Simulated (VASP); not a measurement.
Here is a VASP 6.6.1 calculation.

File INCAR:

```
ALGO = Normal ; EDIFF = 1E-6
ENCUT = 520 ; GGA = PE
ISIF = 2 ; ISMEAR = -1
LASPH = True ; LCHARG = False
LREAL = False ; LWAVE = False
NBANDS = 22 ; NELM = 60
PREC = Accurate ; SIGMA = 0.06122561905347299
```

The input KPOINTS:

```
k-points
0
Gamma
  8 8 8
```

The input POSCAR:

```
LaO3
1.0
    4.4305271537      0.0000000000      0.0000000000
    0.0000000000      4.4305271537      0.0000000000
    0.0000000000      0.0000000000      4.4305271537
La O
1 3
Direct
    0.0000000000      0.0000000000      0.0000000000
    0.5000000000      0.0000000000      0.0000000000
    0.0000000000      0.5000000000      0.0000000000
    0.0000000000      0.0000000000      0.5000000000
```

Potentials or basis: VASP PAW PBE potentials, release 64 (La, O).

The run is started by

```sh
$ cat potpaw_PBE.64/La/POTCAR potpaw_PBE.64/O/POTCAR > POTCAR
$ mpirun -np 1 vasp_std > vasp.out
```

Q: Estimate the pressure.

A: 0.5 GPa.

Caveat: an odd number of electrons without spin polarisation forces a metal; a magnetic or distorted state may lie lower.

Time and hardware: the PBE single point behind this (4 atoms in its input) took 66 s of wall time on one MPI rank of Intel Xeon Platinum 8259CL (Skylake/Cascade Lake). The host was shared, so the time is rough.
